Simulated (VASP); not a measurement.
# MgTl (Pm-3m) in VASP: a series of runs

MgTl is run at these levels: LDA; tasks: vibrations by perturbation theory, elastic constants.

All numbers are computed with VASP 6.6.1; they aren't measurements. Logs are shortened: lines on timing, memory, paths and dates and some standing lists are left out, and cuts for length are marked.

## Step 1: The cell of the first run

Symmetry: Pm-3m, No. 221, cubic system. Conventional cell: a = 3.332 Å, b = 3.332 Å, c = 3.332 Å, α = 90.00°, β = 90.00°, γ = 90.00°. Within 3.8 Å of Mg (site symmetry m-3m) lie 8 Tl at 2.89 Å and 6 Mg at 3.33 Å. Within 3.8 Å of Tl (site symmetry m-3m) lie 8 Mg at 2.89 Å and 6 Tl at 3.33 Å.

## Step 2: Vibrations by perturbation theory, LDA

The input, INCAR:

```
  PREC = Accurate
  ENCUT = 520
  EDIFF = 1E-8
  ISMEAR = -1
  SIGMA = 0.15
  LREAL = False
  LASPH = True
  NELM = 100
  ALGO = Normal
  ISIF = 2
  LWAVE = False
  LCHARG = False
  IBRION = 8
  NSW = 1
```

The input, KPOINTS:

```
regular mesh
0
Gamma
  12 12 12
```

The input, POSCAR:

```
MgTl
1.0
    3.3317471356      0.0000000000      0.0000000000
    0.0000000000      3.3317471356      0.0000000000
    0.0000000000      0.0000000000      3.3317471356
Mg Tl
1 1
Direct
    0.0000000000      0.0000000000      0.0000000000
    0.5000000000      0.5000000000      0.5000000000
```

Potentials or basis: VASP PAW LDA potentials, release 64 (Mg, Tl_d).

The run is started by

```console
$ cat potpaw_LDA.64/Mg/POTCAR potpaw_LDA.64/Tl_d/POTCAR > POTCAR
$ mpirun -np 1 vasp_std > vasp.out
```

OUTCAR:

```text
PREC = Accurate
   ENCUT = 520
   EDIFF = 1E-8
   ISMEAR = -1
   LREAL = False
   LASPH = True
   NELM = 100
   ISIF = 2
   IBRION = 8
   NSW = 1

 ion  position               nearest neighbor table
   1  0.000  0.000  0.000-   2 2.89   2 2.89   2 2.89   2 2.89   2 2.89   2 2.89   2 2.89   2 2.89

   2  0.500  0.500  0.500-   1 2.89   1 2.89   1 2.89   1 2.89   1 2.89   1 2.89   1 2.89   1 2.89

  LATTYP: Found a simple cubic cell.
 ALAT       =     3.3317471356

  Lattice vectors:

 A1 = (   3.3317471356,   0.0000000000,   0.0000000000)
 A2 = (   0.0000000000,   3.3317471356,   0.0000000000)
 A3 = (   0.0000000000,   0.0000000000,   3.3317471356)

Analysis of symmetry for initial positions (statically):
=====================================================================
 Subroutine PRICEL returns:
 Original cell was already a primitive cell.

 Routine SETGRP: Setting up the symmetry group for a
 simple cubic supercell.

 Subroutine GETGRP returns: Found 48 space group operations
 (whereof 48 operations were pure point group operations)
 out of a pool of 48 trial point group operations.

The static configuration has the point symmetry O_h .

Analysis of symmetry for dynamics (positions and initial velocities):
=====================================================================
 Subroutine PRICEL returns:
 Original cell was already a primitive cell.

 Routine SETGRP: Setting up the symmetry group for a
 simple cubic supercell.

 Subroutine GETGRP returns: Found 48 space group operations
 (whereof 48 operations were pure point group operations)
 out of a pool of 48 trial point group operations.

The dynamic configuration has the point symmetry O_h .

 Subroutine INISYM returns: Found 48 space group operations
 (whereof 48 operations are pure point group operations),
 and found     1 'primitive' translations

----------------------------------------------------------------------------------------

                                     Primitive cell

  volume of cell :      36.9842

  direct lattice vectors                    reciprocal lattice vectors
     3.331747136  0.000000000  0.000000000     0.300142826  0.000000000  0.000000000
     0.000000000  3.331747136  0.000000000     0.000000000  0.300142826  0.000000000
     0.000000000  0.000000000  3.331747136     0.000000000  0.000000000  0.300142826

  length of vectors
     3.331747136  3.331747136  3.331747136     0.300142826  0.300142826  0.300142826

  position of ions in fractional coordinates (direct lattice)
     0.000000000  0.000000000  0.000000000
     0.500000000  0.500000000  0.500000000

  ion indices of the primitive-cell ions
   primitive index   ion index
                 1           1
                 2           2

----------------------------------------------------------------------------------------

 KPOINTS: regular mesh

Automatic generation of k-mesh.
 Grid dimensions read from file:
 generate k-points for:   12   12   12

 Generating k-lattice:

  Cartesian coordinates                     Fractional coordinates (reciprocal lattice)
     0.025011902  0.000000000  0.000000000     0.083333333  0.000000000  0.000000000
     0.000000000  0.025011902  0.000000000     0.000000000  0.083333333  0.000000000
     0.000000000  0.000000000  0.025011902     0.000000000  0.000000000  0.083333333

  Length of vectors
     0.025011902  0.025011902  0.025011902

  Shift w.r.t. Gamma in fractional coordinates (k-lattice)
     0.000000000  0.000000000  0.000000000

 Subroutine IBZKPT returns following result:
 ===========================================

 Found     84 irreducible k-points:
[... 74 lines left out ...]
   IVDW    =     0    specifies the selected vdW correction
   LEPSILON=     F    determine dielectric tensor
   LRPA    =     F    only Hartree local field effects (RPA)
 non-spin polarized calculation
  energy-cutoff  :      520.00
  volume of cell :       36.98
 maximum number of plane-waves:      1021
 NGX is ok and might be reduce to    28

--------------------------------------- Ionic step        1  -------------------------------------------

 number of electron      15.0000007 magnetization

 Free energy of the ion-electron system (eV)
  ---------------------------------------------------
  ext. energy  EPLUGINS =         0.00000000
  ---------------------------------------------------
  free energy    TOTEN  =        -4.77928852 eV

  energy without entropy =       -4.73195615  energy(sigma->0) =       -4.75562234

 E-fermi :   8.1854     XC(G=0): -11.1620

 val. band max:        8.1578713944   @ k =   0.4167   0.2500   0.0000
 cond. band min:       8.1990137490   @ k =   0.4167   0.3333   0.3333
 fundamental gap:      0.0411423546
 Fermi energy:         8.1854315405

 k-point     1 :       0.0000    0.0000    0.0000
  band No.  band energies     occupation
      1      -4.5096      2.00000
      2      -4.5096      2.00000
      3      -3.7911      2.00000
      4      -3.7911      2.00000
      5      -3.7911      2.00000
      6      -3.4030      2.00000
      7      10.7673      0.00000
      8      10.7673      0.00000
      9      10.7673      0.00000
     10      13.9124      0.00000
     11      13.9124      0.00000
[... 309 lines left out ...]
 k-point    24 :       0.4167    0.3333    0.0000
  band No.  band energies     occupation
      1      -4.4023      2.00000
      2      -4.2814      2.00000
      3      -4.0095      2.00000
      4      -3.9576      2.00000
      5      -3.6536      2.00000
      6       0.6406      2.00000
      7       4.3254      2.00000
      8       6.4467      1.99998
      9      10.2336      0.00000
     10      15.1096      0.00000
     11      16.6009      0.00000

 [... further k-points ...]
[... 5 lines left out ...]
  --------------------------------------------------------------------------------------
  -------------------------------------------------------------------------------------
  Total        3.4015742      3.4015742      3.4015742     -0.0000000      0.0000000     -0.0000000
  in kB      147.3582422    147.3582422    147.3582422     -0.0000000      0.0000000     -0.0000000
  external PRESSURE =     147.3582422 kB  Pullay stress =       0.0000000 kB

 VOLUME and BASIS-vectors are now :
 -----------------------------------------------------------------------------
  energy-cutoff  :      520.00
  volume of cell :       36.98
      direct lattice vectors                 reciprocal lattice vectors
     3.331747136  0.000000000  0.000000000     0.300142826  0.000000000  0.000000000
     0.000000000  3.331747136  0.000000000     0.000000000  0.300142826  0.000000000
     0.000000000  0.000000000  3.331747136     0.000000000  0.000000000  0.300142826

 POSITION                                       TOTAL-FORCE (eV/Angst)
 -----------------------------------------------------------------------------------
      0.00000      0.00000      0.00000         0.000000      0.000000      0.000000
      1.66587      1.66587      1.66587         0.000000      0.000000      0.000000
 -----------------------------------------------------------------------------------
    total drift:                                0.000000      0.000000      0.000000

  FREE ENERGIE OF THE ION-ELECTRON SYSTEM (eV)
  ---------------------------------------------------
  free  energy   TOTEN  =        -4.7792885248 eV

  energy  without entropy=       -4.7319561485  energy(sigma->0) =       -4.75562234

[... ionic steps 2 to 3 ...]

--------------------------------------- Ionic step        4  -------------------------------------------

------------------------ aborting loop because EDIFF is reached ----------------------------------------

[... ionic steps 5 to 6 ...]

--------------------------------------- Ionic step        7  -------------------------------------------

 Free energy of the ion-electron system (eV)
  ---------------------------------------------------
  ---------------------------------------------------
  free energy    TOTEN  =        -0.33063647 eV

  energy without entropy =       -0.33063647

------------------------ aborting loop because EDIFF is reached ----------------------------------------

 INTERNAL STRAIN TENSOR  FOR ION    2  DIRECTION 1   (eV/Angst):
 -----------------------------------------------------------------------------
    -0.14156  0.00000 -0.00000
     0.00000  0.07760 -0.00000
    -0.00000 -0.00000  0.07760

 INTERNAL STRAIN TENSOR FOR ION    2 for displacements in x,y,z  (eV/Angst):
          X           Y           Z          XY          YZ          ZX
  --------------------------------------------------------------------------------
  x     0.00000     0.00000     0.00000     0.00000     0.00000     0.00000
  y     0.00000     0.00000     0.00000     0.00000     0.00000     0.00000
  z     0.00000     0.00000     0.00000     0.00000     0.00000     0.00000

 SECOND DERIVATIVES (NOT SYMMETRIZED)
 ------------------------------------
               1X          1Y          1Z          2X          2Y          2Z
  1X    -3.935983   -0.000000    0.000000    3.935983    0.000000   -0.000000
  1Y     0.000000   -3.935983    0.000000   -0.000000    3.935983   -0.000000
  1Z    -0.000000    0.000000   -3.935983    0.000000   -0.000000    3.935983
  2X     3.961308   -0.000000    0.000000   -3.961308    0.000000   -0.000000
  2Y    -0.000000    3.961308    0.000000    0.000000   -3.961308   -0.000000
  2Z     0.000000    0.000000    3.961308   -0.000000   -0.000000   -3.961308

 Eigenvectors and eigenvalues of the dynamical matrix
 ----------------------------------------------------

   1 f  =    6.656989 THz    41.827095 2PiTHz  222.053247 cm-1    27.531081 meV
             X         Y         Z           dx          dy          dz
      0.000000  0.000000  0.000000     0.945043   -0.000000   -0.000000
      1.665874  1.665874  1.665874    -0.326945    0.000000    0.000000
[... 21 lines left out ...]
   6 f/i=    0.006596 THz     0.041443 2PiTHz    0.220015 cm-1     0.027278 meV
             X         Y         Z           dx          dy          dz
      0.000000  0.000000  0.000000     0.004903   -0.041571   -0.324254
      1.665874  1.665874  1.665874     0.014172   -0.120162   -0.937266

--------------------------------------------------------------------------------------------------------

 ELASTIC MODULI CONTR FROM IONIC RELAXATION (kBar)
 Direction    XX          YY          ZZ          XY          YZ          ZX
 --------------------------------------------------------------------------------
 XX           0.0000      0.0000      0.0000      0.0000      0.0000      0.0000
 YY           0.0000      0.0000      0.0000      0.0000      0.0000      0.0000
 ZZ           0.0000      0.0000      0.0000      0.0000      0.0000      0.0000
 XY           0.0000      0.0000      0.0000      0.0000      0.0000      0.0000
 YZ           0.0000      0.0000      0.0000      0.0000      0.0000      0.0000
 ZX           0.0000      0.0000      0.0000      0.0000      0.0000      0.0000
 --------------------------------------------------------------------------------
```

Run time: 2.8 min. Hardware: 1 thread of Intel Xeon Platinum 8124M at 3.00GHz (Skylake/Cascade Lake), shared host; peak memory 0.34 GiB.

What came out:

```yaml
Highest_phonon_frequency_at_Γ: 222 cm⁻¹
```

Phonon frequencies in cm⁻¹ (negative: imaginary):
| q point | frequencies |
| --- | --- |
| (0.000, 0.000, 0.000) | 0 0 0 222 222 222 |

Caveat: the cell stands under pressure or tension, which shifts response properties; spin-orbit coupling is left out, which moves the levels of the heavy elements.

## Step 3: Vibrations by perturbation theory, LDA

This run uses another cell than the first one, of 20.76 Å³/atom.

INCAR: that of step 2 with these lines changed.

```diff
@@ -7,3 +7,3 @@
   LASPH = True
-  NELM = 100
+  NELM = 60
   ALGO = Normal
@@ -12,2 +12,4 @@
   LCHARG = False
+  GGA = CA
+  NBANDS = 14
   IBRION = 8
```

KPOINTS is that of step 2.

The input, POSCAR:

```
MgTl
1.0
    3.4629478715      0.0000000000      0.0000000000
    0.0000000000      3.4629478715      0.0000000000
    0.0000000000      0.0000000000      3.4629478715
Mg Tl
1 1
Direct
    0.0000000000      0.0000000000      0.0000000000
    0.5000000000      0.5000000000      0.5000000000
```

Potentials or basis: VASP PAW LDA potentials, release 64 (Mg, Tl_d).

The run is started by

```console
$ cat potpaw_LDA.64/Mg/POTCAR potpaw_LDA.64/Tl_d/POTCAR > POTCAR
$ mpirun -np 1 vasp_std > vasp.out
```

OUTCAR:

```text
PREC = Accurate
   ENCUT = 520
   EDIFF = 1E-8
   ISMEAR = -1
   LREAL = False
   LASPH = True
   NELM = 60
   ISIF = 2
   GGA = CA
   IBRION = 8
   NSW = 1

 ion  position               nearest neighbor table
   1  0.000  0.000  0.000-   2 3.00   2 3.00   2 3.00   2 3.00   2 3.00   2 3.00   2 3.00   2 3.00

   2  0.500  0.500  0.500-   1 3.00   1 3.00   1 3.00   1 3.00   1 3.00   1 3.00   1 3.00   1 3.00

  LATTYP: Found a simple cubic cell.
 ALAT       =     3.4629478715

  Lattice vectors:
[... 664 lines left out ...]
               1X          1Y          1Z          2X          2Y          2Z
  1X    -2.624763    0.000000   -0.000000    2.624763   -0.000000    0.000000
  1Y    -0.000000   -2.624763   -0.000000    0.000000    2.624763    0.000000
  1Z     0.000000   -0.000000   -2.624763   -0.000000    0.000000    2.624763
  2X     2.634728    0.000000   -0.000000   -2.634728   -0.000000    0.000000
  2Y     0.000000    2.634728    0.000000   -0.000000   -2.634728   -0.000000
  2Z    -0.000000   -0.000000    2.634728    0.000000    0.000000   -2.634728

 Eigenvectors and eigenvalues of the dynamical matrix
 ----------------------------------------------------

   1 f  =    5.435447 THz    34.151919 2PiTHz  181.306989 cm-1    22.479192 meV
             X         Y         Z           dx          dy          dz
      0.000000  0.000000  0.000000    -0.945176   -0.000000   -0.000000
      1.731474  1.731474  1.731474     0.326561    0.000000    0.000000
[... 21 lines left out ...]
   6 f/i=    0.003179 THz     0.019974 2PiTHz    0.106037 cm-1     0.013147 meV
             X         Y         Z           dx          dy          dz
      0.000000  0.000000  0.000000    -0.000000   -0.211648   -0.248692
      1.731474  1.731474  1.731474    -0.000000   -0.612578   -0.719796

--------------------------------------------------------------------------------------------------------

 ELASTIC MODULI CONTR FROM IONIC RELAXATION (kBar)
 Direction    XX          YY          ZZ          XY          YZ          ZX
 --------------------------------------------------------------------------------
 XX           0.0000      0.0000      0.0000      0.0000      0.0000      0.0000
 YY           0.0000      0.0000      0.0000      0.0000      0.0000      0.0000
 ZZ           0.0000      0.0000      0.0000      0.0000      0.0000      0.0000
 XY           0.0000      0.0000      0.0000      0.0000      0.0000      0.0000
 YZ           0.0000      0.0000      0.0000      0.0000      0.0000      0.0000
 ZX           0.0000      0.0000      0.0000      0.0000      0.0000      0.0000
 --------------------------------------------------------------------------------
```

OSZICAR:

```text
N       E                     dE             d eps       ncg     rms          rms(c)
DAV:   1     0.562014744332E+02    0.56201E+02   -0.73664E+03  2456   0.915E+02
DAV:   2    -0.422380299446E+01   -0.60425E+02   -0.58294E+02  2784   0.202E+02
[... 35 lines left out ...]
RMM:   5    -0.333049507642E+00   -0.11687E-04   -0.22828E-06  9762   0.100E-02    0.173E-03
RMM:   6    -0.333040982987E+00    0.85247E-05   -0.90426E-08  9905   0.156E-03    0.908E-04
RMM:   7    -0.333028759359E+00    0.12224E-04   -0.24420E-08 10091   0.560E-04    0.393E-05
RMM:   8    -0.333028199013E+00    0.56035E-06   -0.31347E-08 10467   0.171E-04    0.257E-05
RMM:   9    -0.333028277878E+00   -0.78865E-07   -0.30833E-08 10568   0.125E-04    0.214E-06
RMM:  10    -0.333028270850E+00    0.70278E-08   -0.32226E-08  9768   0.115E-04    0.151E-06
 Linear response finished
```

Wall time 3.7 min (1 thread of Intel Xeon Platinum 8124M at 3.00GHz (Skylake/Cascade Lake), shared host); peak memory 0.4 GiB.

What came out:

```
Highest phonon frequency at Γ : 181 cm⁻¹
```

Phonon frequencies in cm⁻¹ (negative: imaginary):
```
              q point        frequencies
(0.000, 0.000, 0.000)  0 0 0 181 181 181
```

Caveat: the cell stands under pressure or tension, which shifts response properties; spin-orbit coupling is left out, which moves the levels of the heavy elements.

[end of part 1 of 2]
